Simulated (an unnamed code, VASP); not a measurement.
**Two plane-wave programs on Sn**

INCAR

```
SYSTEM = Sn
  PREC = Accurate
  ENCUT = 520
  EDIFF = 1E-7
  ISMEAR = 0
  SIGMA = 0.15
  LREAL = .FALSE.
  LASPH = .TRUE.
  NELM = 100
  ALGO = Fast
  ISIF = 2
  LWAVE = .FALSE.
  LCHARG = .TRUE.
  GGA = PS
  LELF = .TRUE.
  LVHAR = .TRUE.
  NBANDS = 13
```

The input KPOINTS:

```
regular mesh
0
G
  18 18 18
  0 0 0
```

File POSCAR:

```
Sn
1.0
   -1.8851785601      1.8851785601      1.8946518192
    1.8851785601     -1.8851785601      1.8946518192
    1.9041250783      1.9041250783     -1.8946518192
Sn
1
Direct
    0.0000000000      0.0000000000      0.0000000000
```

Input for the unnamed code:

```yaml
crystal:
  lattice:
    - [-1.8851785601, 1.8851785601, 1.8946518192]
    - [1.8851785601, -1.8851785601, 1.8946518192]
    - [1.9041250783, 1.9041250783, -1.8946518192]
  atoms:
    - { symbol: Sn, position: [0.0, 0.0, 0.0] }
basis:
  ecutwfc: 420
kpoints:
  mp_grid: { grid: [18, 18, 18] }
hamiltonian:
  xc: pbesol
scf:
  occupations: { method: gaussian, width: 0.15 }
output:
  forces: true
  stress: true
  eigenvalues: true
```

Change from the starting cell: strain +0.0100 x Voigt [0, 0, 0, 0, 0, 1], atoms carried along.

Alike in both runs: task single point; functional PBEsol; k mesh 18 × 18 × 18; occupations gaussian, width 0.15 eV; no spin polarisation.

|  | VASP | unnamed code |
| --- | --- | --- |
| version | VASP 6.6.1 | unnamed code |
| potentials or method | VASP PAW PBE potentials, release 64 (Sn_d) | scalar-relativistic, plane waves, PAW |
| plane-wave cutoff (eV) | 520 | 420 |
| valence electrons in the cell | 14 | 14 |

```tsv
	VASP	unnamed code	unnamed code less VASP
gap on the k mesh at the Fermi level (eV)	none	none	-
pressure (GPa)	-1.9	-1.9	0.00
traceless stress, the component that is largest in VASP (GPa)	-0.06	-0.06	+0.001
```

VASP's potentials were made for PBE, not for PBEsol. A gap of «none» marks a metal or a gap that the smearing closes.

Run times:

- unnamed code: 14 s of wall time on 1 thread of an Arm Neoverse V1, started by `dft run input.yaml --threads 1 --pin off --max-ram 2560MiB --backend cpu --events-out ev --progress --plain --runs-dir out`.

Each run was timed once on a host shared with other jobs, which can slow it. A time includes anything else that the run computed. The unnamed code was a development build.
